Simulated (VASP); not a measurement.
# Ge in VASP: notebook

Ge is run at these levels: PBE; tasks: single point.

All numbers are computed with VASP 6.6.1; they aren't measurements. Logs are shortened: lines on timing, memory, paths and dates and some standing lists are left out, and cuts for length are marked.

### 1 The cell of the first run

The cell holds a slab with vacuum, 2 atoms: a = 3.986 Å, b = 3.986 Å, c = 28.000 Å, α = 90.00°, β = 90.00°, γ = 120.00°.

### 2 Single point, PBE

The input, INCAR:

```
SYSTEM = Ge
ALGO = Normal
DIPOL = 0.5 0.5 0.500
EDIFF = 1E-6
ENCUT = 520
GGA = PE
IDIPOL = 3
ISIF = 2
ISMEAR = 0
LASPH = .True.
LCHARG = .False.
LDIPOL = .True.
LREAL = .False.
LWAVE = .False.
NBANDS = 21
NELM = 80
PREC = Accurate
SIGMA = 0.1
```

The input, KPOINTS:

```
k-points
0
Gamma
  12 12 1
  0 0 0
```

The input, POSCAR:

```
Ge
1.0
    3.9860000000      0.0000000000      0.0000000000
   -1.9930000000      3.4519772595      0.0000000000
    0.0000000000      0.0000000000     28.0000000000
Ge
2
Direct
    0.3333333333      0.6666666667      0.5051964286
    0.6666666667      0.3333333333      0.4948035714
```

Potentials or basis: VASP PAW PBE potentials, release 64 (Ge_d).

Command:

```
$ cat potpaw_PBE.64/Ge_d/POTCAR > POTCAR
$ mpirun -np 1 vasp_std > vasp.out
```

OUTCAR:

```text
SYSTEM = Ge
   EDIFF = 1E-6
   ENCUT = 520
   GGA = PE
   ISIF = 2
   ISMEAR = 0
   LASPH = .True.
   LREAL = .False.
   NELM = 80
   PREC = Accurate

 ion  position               nearest neighbor table
   1  0.333  0.667  0.505-   2 2.32   2 2.32   2 2.32
   2  0.667  0.333  0.495-   1 2.32   1 2.32   1 2.32

  LATTYP: Found a hexagonal cell.
 ALAT       =     3.9860000000
 C/A-ratio  =     7.0245860512

  Lattice vectors:

 A1 = (   3.9860000000,   0.0000000000,   0.0000000000)
 A2 = (  -1.9930000000,   3.4519772595,   0.0000000000)
 A3 = (   0.0000000000,   0.0000000000,  28.0000000000)

Analysis of symmetry for initial positions (statically):
=====================================================================
 Subroutine PRICEL returns:
 Original cell was already a primitive cell.

 Routine SETGRP: Setting up the symmetry group for a
 hexagonal supercell.

 Subroutine GETGRP returns: Found 12 space group operations
 (whereof 12 operations were pure point group operations)
 out of a pool of 24 trial point group operations.

The static configuration has the point symmetry D_3d.

Analysis of symmetry for dynamics (positions and initial velocities):
=====================================================================
 Subroutine PRICEL returns:
 Original cell was already a primitive cell.

 Routine SETGRP: Setting up the symmetry group for a
 hexagonal supercell.

 Subroutine GETGRP returns: Found 12 space group operations
 (whereof 12 operations were pure point group operations)
 out of a pool of 24 trial point group operations.

The dynamic configuration has the point symmetry D_3d.

 Subroutine INISYM returns: Found 12 space group operations
 (whereof 12 operations are pure point group operations),
 and found     1 'primitive' translations

----------------------------------------------------------------------------------------

                                     Primitive cell

  volume of cell :     385.2683

  direct lattice vectors                    reciprocal lattice vectors
     3.986000000  0.000000000  0.000000000     0.250878073  0.144844523  0.000000000
    -1.993000000  3.451977260  0.000000000     0.000000000  0.289689046  0.000000000
     0.000000000  0.000000000 28.000000000     0.000000000  0.000000000  0.035714286

  length of vectors
     3.986000000  3.986000000 28.000000000     0.289689046  0.289689046  0.035714286

  position of ions in fractional coordinates (direct lattice)
     0.333333333  0.666666667  0.505196429
     0.666666667  0.333333333  0.494803571

  ion indices of the primitive-cell ions
   primitive index   ion index
                 1           1
                 2           2

----------------------------------------------------------------------------------------

 KPOINTS: k-points

Automatic generation of k-mesh.
 Grid dimensions read from file:
 generate k-points for:   12   12    1

 Generating k-lattice:

  Cartesian coordinates                     Fractional coordinates (reciprocal lattice)
     0.020906506  0.012070377  0.000000000     0.083333333  0.000000000  0.000000000
     0.000000000  0.024140754  0.000000000     0.000000000  0.083333333  0.000000000
     0.000000000  0.000000000  0.035714286     0.000000000  0.000000000  1.000000000

  Length of vectors
     0.024140754  0.024140754  0.035714286

  Shift w.r.t. Gamma in fractional coordinates (k-lattice)
     0.000000000  0.000000000  0.000000000

 Subroutine IBZKPT returns following result:
 ===========================================

 Found     19 irreducible k-points:

 Following reciprocal coordinates:
            Coordinates               Weight
  0.000000  0.000000  0.000000      1.000000
  0.083333  0.000000  0.000000      6.000000
  0.166667  0.000000  0.000000      6.000000
  0.250000  0.000000  0.000000      6.000000
  0.333333  0.000000  0.000000      6.000000
  0.416667  0.000000  0.000000      6.000000
[... 11 lines left out ...]
  0.333333  0.250000  0.000000     12.000000
  0.333333  0.333333  0.000000      2.000000
   k-points           NKPTS =     19   k-points in BZ     NKDIM =     19   number of bands    NBANDS=     21
   number of dos      NEDOS =    301   number of ions     NIONS =      2
   total plane-waves  NPLWV = 189000
   dimension x,y,z NGX =    30 NGY =   30 NGZ =  210
   dimension x,y,z NGXF=    60 NGYF=   60 NGZF=  420
   ions per type =               2
   NGX,Y,Z   is equivalent  to a cutoff of  12.51, 12.51, 12.47 a.u.
   NGXF,Y,Z  is equivalent  to a cutoff of  25.02, 25.02, 24.94 a.u.
 SYSTEM =  Ge
   PREC   = accura    normal or accurate (medium, high low for compatibility)
   ISTART =      0    job   : 0-new  1-cont  2-samecut
   ICHARG =      2    charge: 1-file 2-atom 10-const
   ISPIN  =      1    spin polarized calculation?
   LNONCOLLINEAR =      F non collinear calculations
   LSORBIT =      F    spin-orbit coupling
   LASPH  =      T    aspherical Exc in radial PAW
   ENCUT  =  520.0 eV  38.22 Ry    6.18 a.u.   7.41  7.41 52.06*2*pi/ulx,y,z
   NELM   =     80;   NELMIN=  2; NELMDL= -5     # of ELM steps
   EDIFF  = 0.1E-05   stopping-criterion for ELM
   LREAL  =      F    real-space projection
   EDIFFG = 0.1E-04   stopping-criterion for IOM
   NSW    =      0    number of steps for IOM
   IBRION =     -1    ionic relax: 0-MD 1-quasi-New 2-CG
   NFREE  =      0    steps in history (QN), initial steepest desc. (CG)
   ISIF   =      2    stress and relaxation
   ISYM   =      2    0-nonsym 1-usesym 2-fastsym
   POTIM  = 0.5000    time-step for ionic-motion
   TEBEG  =    0.0;   TEEND  =   0.0 temperature during run
   PSTRESS=    0.0 pullay stress
   NELECT =      28.0000    total number of electrons
   NUPDOWN=      -1.0000    fix difference up-down
   EMIN   =  10.00;   EMAX   =-10.00  energy-range for DOS
   EFERMI =   0.00;   METHOD = LEGACY
   ISMEAR =     0;   SIGMA  =   0.10  broadening in eV -4-tet -1-fermi 0-gaus
   EFERMI_NEDOS =   21; number of points for ismear=-14 and -15
   IALGO  =     38    algorithm
   IMIX   =      4    mixing-type and parameters
     AMIX     =   0.40;   BMIX     =  1.00
     AMIX_MAG =   1.60;   BMIX_MAG =  1.00
  volume/ion in A,a.u.               =     192.63      1299.96
  Fermi-wavevector in a.u.,A,eV,Ry     =   0.683187  1.291037  6.350449  0.466745
  Thomas-Fermi vector in A             =   1.762478
   LORBIT       =      0    0 simple, 1 ext, 2 COOP (PROOUT), +10 PAW based schemes
   GGA     = PE    functional components
   LHFCALC =     F    Hartree Fock is set to
   AEXX    =    0.0000 exact exchange contribution
   IVDW    =     0    specifies the selected vdW correction
   LEPSILON=     F    determine dielectric tensor
   LRPA    =     F    only Hartree local field effects (RPA)
 non-spin polarized calculation
 Gauss-broadening in eV      SIGMA  =   0.10
  energy-cutoff  :      520.00
  volume of cell :      385.27
 maximum number of plane-waves:     10467
 NGX is ok and might be reduce to    30

 dipolmoment           0.000000      0.000000      0.000000 electrons x Angstroem

 number of electron      28.0000014 magnetization

 dipolmoment           0.000000      0.000000     -0.000000 electrons x Angstroem

 Free energy of the ion-electron system (eV)
  ---------------------------------------------------
  ext. energy  EPLUGINS =         0.00000000
  ---------------------------------------------------
  free energy    TOTEN  =        -7.87168195 eV

  energy without entropy =       -7.87043360  energy(sigma->0) =       -7.87105778

 E-fermi :  -3.3035     XC(G=0):  -1.6341

 val. band max:       -3.6542122606   @ k =   0.0000   0.0000   0.0000
 cond. band min:      -3.2558105041   @ k =   0.3333   0.3333   0.0000
 fundamental gap:      0.3984017565
 Fermi energy:        -3.3035040146

 k-point     1 :       0.0000    0.0000    0.0000
  band No.  band energies     occupation
      1     -28.3792      2.00000
      2     -28.3622      2.00000
      3     -28.3622      2.00000
      4     -28.3180      2.00000
      5     -28.3180      2.00000
      6     -28.1300      2.00000
[... 13 lines left out ...]
     20       1.1347      0.00000
     21       1.5751      0.00000

 k-point     2 :       0.0833    0.0000    0.0000
  band No.  band energies     occupation
      1     -28.3819      2.00000
      2     -28.3756      2.00000
      3     -28.3731      2.00000
      4     -28.3123      2.00000
      5     -28.3097      2.00000
      6     -28.1375      2.00000
[... 13 lines left out ...]
     20       1.2192      0.00000
     21       1.6617      0.00000

 k-point     3 :       0.1667    0.0000    0.0000
  band No.  band energies     occupation
      1     -28.4028      2.00000
      2     -28.4015      2.00000
      3     -28.3797      2.00000
      4     -28.3067      2.00000
      5     -28.2942      2.00000
      6     -28.1528      2.00000
[... 13 lines left out ...]
     20       1.3911      0.00000
     21       1.5691      0.00000

 k-point     4 :       0.2500    0.0000    0.0000
  band No.  band energies     occupation
      1     -28.4297      2.00000
      2     -28.4276      2.00000
      3     -28.3816      2.00000
      4     -28.3065      2.00000
      5     -28.2769      2.00000
      6     -28.1702      2.00000
[... 13 lines left out ...]
     20       1.9901      0.00000
     21       2.3526      0.00000

 k-point     5 :       0.3333    0.0000    0.0000
  band No.  band energies     occupation
      1     -28.4525      2.00000
      2     -28.4488      2.00000
      3     -28.3824      2.00000
      4     -28.3092      2.00000
      5     -28.2592      2.00000
      6     -28.1878      2.00000
[... 13 lines left out ...]
     20       2.9487      0.00000
     21       3.1262      0.00000
[... 262 lines left out ...]
     20       4.2066      0.00000
     21       4.4443      0.00000

 k-point    17 :       0.2500    0.2500    0.0000
  band No.  band energies     occupation
      1     -28.5120      2.00000
      2     -28.4139      2.00000
      3     -28.3882      2.00000
      4     -28.3139      2.00000
      5     -28.2404      2.00000
      6     -28.1984      2.00000
[... 13 lines left out ...]
     20       3.3382      0.00000
     21       3.5086      0.00000

 k-point    18 :       0.3333    0.2500    0.0000
  band No.  band energies     occupation
      1     -28.5244      2.00000
      2     -28.4095      2.00000
      3     -28.3904      2.00000
      4     -28.3166      2.00000
      5     -28.2276      2.00000
      6     -28.2098      2.00000
[... 13 lines left out ...]
     20       4.0393      0.00000
     21       4.1618      0.00000

 k-point    19 :       0.3333    0.3333    0.0000
  band No.  band energies     occupation
      1     -28.5305      2.00000
      2     -28.3981      2.00000
      3     -28.3981      2.00000
      4     -28.3179      2.00000
      5     -28.2179      2.00000
      6     -28.2179      2.00000
[... 13 lines left out ...]
     20       3.7723      0.00000
     21       3.7723      0.00000

------------------------ aborting loop because EDIFF is reached ----------------------------------------

 vacuum level on the upper side and lower side of the slab       (xc-potential included)        -0.007        -0.007

  FORCE on cell =-STRESS in cart. coord.  units (eV):
  Direction    XX          YY          ZZ          XY          YZ          ZX
  --------------------------------------------------------------------------------------
  -------------------------------------------------------------------------------------
  Total        1.9679427      1.9679427      0.1641286      0.0000000      0.0000000      0.0000000
  in kB        8.1838901      8.1838901      0.6825455      0.0000000      0.0000000      0.0000000
  external PRESSURE =       5.6834419 kB  Pullay stress =       0.0000000 kB

 VOLUME and BASIS-vectors are now :
 -----------------------------------------------------------------------------
  energy-cutoff  :      520.00
  volume of cell :      385.27
      direct lattice vectors                 reciprocal lattice vectors
     3.986000000  0.000000000  0.000000000     0.250878073  0.144844523  0.000000000
    -1.993000000  3.451977260  0.000000000     0.000000000  0.289689046  0.000000000
     0.000000000  0.000000000 28.000000000     0.000000000  0.000000000  0.035714286

 POSITION                                       TOTAL-FORCE (eV/Angst)
 -----------------------------------------------------------------------------------
     -0.00000      2.30132     14.14550         0.000000     -0.000000      0.616133
      1.99300      1.15066     13.85450        -0.000000      0.000000     -0.616133
 -----------------------------------------------------------------------------------
    total drift:                               -0.000000      0.000000     -0.000000

  FREE ENERGIE OF THE ION-ELECTRON SYSTEM (eV)
  ---------------------------------------------------
  free  energy   TOTEN  =        -7.8716819512 eV

  energy  without entropy=       -7.8704336049  energy(sigma->0) =       -7.87105778

 vacuum level on the upper side and lower side of the slab         1.106         1.106
```

Run time: 3.7 min. Hardware: 1 thread of Intel Xeon Platinum 8375C at 2.90GHz (Ice Lake), shared host; peak memory 0.5 GiB.

What came out:

```
Free energy            : -7.8717 eV
Largest force          : 0.616 eV/Å
Band gap on the k mesh : zero (bands 14 and 15 overlap by 0.40 eV)
```

Forces in eV/Å, atoms in the order of the input:
```
Ge   0.000  0.000  0.616
Ge   0.000  0.000 -0.616
```

Levels at points of the mesh, in eV from the Fermi level:
| k point | band 11 | band 12 | band 13 | band 14 | band 15 | band 16 | band 17 | band 18 |
| --- | --- | --- | --- | --- | --- | --- | --- | --- |
| (0.00, 0.00, 0.00) | -12.23 | -3.22 | -1.37 | -1.37 | -0.35 | 2.92 | 3.45 | 3.45 |
| (0.50, 0.00, 0.00) | -10.09 | -8.22 | -2.98 | -1.04 | 0.79 | 0.85 | 5.88 | 6.35 |

### 3 Single point, PBE

The input, INCAR:

```
ALGO = Normal
DIPOL = 0.5 0.5 0.500
EDIFF = 1E-7
ENCUT = 520
GGA = PE
IDIPOL = 3
ISIF = 2
ISMEAR = 0
LASPH = True
LCHARG = True
LDIPOL = True
LELF = True
LREAL = False
LVACPOTAV = True
LVHAR = True
LWAVE = False
NBANDS = 21
NELM = 60
PREC = Accurate
SIGMA = 0.1
```

The input, KPOINTS:

```
k-points
0
Gamma
  12 12 1
```

The input, POSCAR:

```
Ge
1.0
    3.9860000000      0.0000000000      0.0000000000
   -1.9930000000      3.4519772595      0.0000000000
    0.0000000000      0.0000000000     28.0000000000
Ge
2
Direct
    0.3333333333      0.6666666667      0.5103928571
    0.6666666667      0.3333333333      0.4896071429
```

Potentials or basis: VASP PAW PBE potentials, release 64 (Ge_d).

Command:

```
$ cat potpaw_PBE.64/Ge_d/POTCAR > POTCAR
$ mpirun -np 1 vasp_std > vasp.out
```

Run time: 4.1 min. Hardware: 1 thread of Intel Xeon Platinum 8375C at 2.90GHz (Ice Lake), shared host; peak memory 0.5 GiB.

It converged, with:

```
Free energy                     : -8.0430 eV
Largest force                   : 0.395 eV/Å
Band gap on the k mesh          : zero (filled and empty bands touch)
Work function of the upper face : 4.43 eV
Work function of the lower face : 4.43 eV
```

Forces in eV/Å, atoms in the order of the input:
```
Ge   0.000  0.000  0.395
Ge   0.000  0.000 -0.395
```

Levels at points of the mesh, in eV from the Fermi level:
```csv
k point,band 11,band 12,band 13,band 14,band 15,band 16,band 17,band 18
"(0.00, 0.00, 0.00)",-11.70,-3.45,-0.72,-0.72,0.41,2.46,3.81,3.81
"(0.50, 0.00, 0.00)",-9.58,-7.70,-2.33,-1.16,0.73,1.43,5.60,6.37
```

### 4 Single point, PBE

The input, INCAR:

```
  PREC = Accurate
  ENCUT = 520
  EDIFF = 1E-7
  ISMEAR = 0
  SIGMA = 0.1
  LREAL = False
  LASPH = True
  NELM = 60
  ALGO = Normal
  ISIF = 2
  LWAVE = False
  LCHARG = False
  LDIPOL = True
  IDIPOL = 3
  DIPOL = 0.5 0.5 0.500
  GGA = PE
  NBANDS = 21
```

The input, KPOINTS:

```
regular mesh
0
Gamma
  12 12 1
```

The input, POSCAR:

```
Ge
1.0
    3.9860000000      0.0000000000      0.0000000000
   -1.9930000000      3.4519772595      0.0000000000
    0.0000000000      0.0000000000     28.0000000000
Ge
2
Direct
    0.3333333333      0.6666666667      0.5155714286
    0.6666666667      0.3333333333      0.4844285714
```

Command:

```
$ cat potpaw_PBE.64/Ge_d/POTCAR > POTCAR
$ mpirun -np 1 vasp_std > vasp.out
```

It took 3.8 min on 1 thread of Intel Xeon Platinum 8375C at 2.90GHz (Ice Lake), shared host; peak memory 0.49 GiB.

The run converged. Its results:

```yaml
Free_energy: -8.0066 eV
Largest_force: 0.700 eV/Å
Band_gap_on_the_k_mesh: zero (bands 14 and 15 overlap by 0.22 eV)
```

Forces in eV/Å, atoms in the order of the input:
```
Ge   0.000  0.000 -0.700
Ge   0.000  0.000  0.700
```

Levels at points of the mesh, in eV from the Fermi level:
| k point | band 11 | band 12 | band 13 | band 14 | band 15 | band 16 | band 17 | band 18 |
| --- | --- | --- | --- | --- | --- | --- | --- | --- |
| (0.00, 0.00, 0.00) | -11.05 | -3.89 | 0.06 | 0.06 | 1.30 | 1.81 | 4.13 | 4.15 |
| (0.50, 0.00, 0.00) | -8.96 | -7.13 | -1.53 | -1.35 | 0.46 | 2.10 | 5.08 | 6.25 |

### 5 Overview

```tsv
cell	gap on the mesh (eV)	largest force (eV/Å)
as given, atomic positions A	none	0.62
as given, atomic positions B	none	0.40
as given, atomic positions C	none	0.70
```

Alike in all rows: task single point; level PBE; potentials or basis VASP PAW PBE potentials, release 64 (Ge_d); no spin polarisation; k mesh 12 × 12 × 1; cutoff (eV) 520; smearing gaussian 0.1 eV.

Total energies depend on the potentials used, so only differences within one code and one set of settings carry meaning.

The gap in the log of VASP goes by the Fermi energy; the results here count the filled bands.